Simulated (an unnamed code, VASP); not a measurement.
Pt: VASP beside the unnamed code

The input INCAR:

```
SYSTEM = Pt
  PREC = Accurate
  ENCUT = 520
  EDIFF = 1E-7
  ISMEAR = -1
  SIGMA = 0.1
  LREAL = .False.
  LASPH = .True.
  NELM = 80
  ALGO = Normal
  ISIF = 2
  LWAVE = .False.
  LCHARG = .False.
  NBANDS = 11
```

Contents of KPOINTS:

```
regular mesh
0
Gamma
  16 16 16
  0 0 0
```

The input POSCAR:

```
Pt
1.0
   -1.6112104317      1.6112104317      1.6112104317
    1.6112104317     -1.6112104317      1.6112104317
    1.6112104317      1.6112104317     -1.6112104317
Pt
1
Direct
    0.0000000000      0.0000000000      0.0000000000
```

Input for the unnamed code:

```yaml
crystal:
  lattice:
    - [-1.6112104317, 1.6112104317, 1.6112104317]
    - [1.6112104317, -1.6112104317, 1.6112104317]
    - [1.6112104317, 1.6112104317, -1.6112104317]
  atoms:
    - { symbol: Pt, position: [0.0, 0.0, 0.0] }
hamiltonian:
  xc: lda
  pseudopotentials:
    kind: paw
    paw:
      Pt: "pseudopotentials/Pt.paw"
basis:
  ecutwfc: 420
  fft_grid_basis: typed
kpoints:
  mp_grid: { grid: [16, 16, 16], shift: [0, 0, 0] }
magnetization:
  spin_polarized: false
scf:
  occupations: { method: fermi_dirac, width: 0.1 }
  lower_state_search: "off"
output:
  stress: true
  write_density: true
  write_potential: true
  elf: true
  volumetric_format: npy
```

Alike in both runs: task single point; functional LDA; k mesh 16 × 16 × 16; occupations fermi-dirac, width 0.1 eV; no spin polarisation.

```csv
,VASP,unnamed code
version,VASP 6.6.1,unnamed code
potentials or method,"VASP PAW LDA potentials, release 64 (Pt), cutoff 520 eV","plane waves (420 eV) with PAW, scalar-relativistic"
valence electrons in the cell,10,18
```

The unnamed code gave:

| Quantity | Value |
| --- | --- |
| pressure (GPa) | -24.6 |

Task: Which values does VASP return?

Result: Pressure (GPa): -24.1.

LDA's correlation is that of Perdew and Zunger in VASP and of Perdew and Wang (1992) in the unnamed code. VASP's potentials hold 10 valence electrons a cell and the unnamed code's 18, so a difference there can come from the potentials and not from the codes.

Spin-orbit coupling is off throughout.

Cost of the runs:

|  | VASP | unnamed code |
| --- | --- | --- |
| wall time | not given | 0.99 s |
| run on | 1 core | 2 threads |
| processor | Intel Xeon 6975P-C (Granite Rapids) | Arm Neoverse V2 |
| launch command | `mpirun -np 1 vasp_std > vasp.out` | not recorded |

Each run was timed once on a shared host, so it is rough. A time includes anything else that the run computed. The unnamed code was a development build.
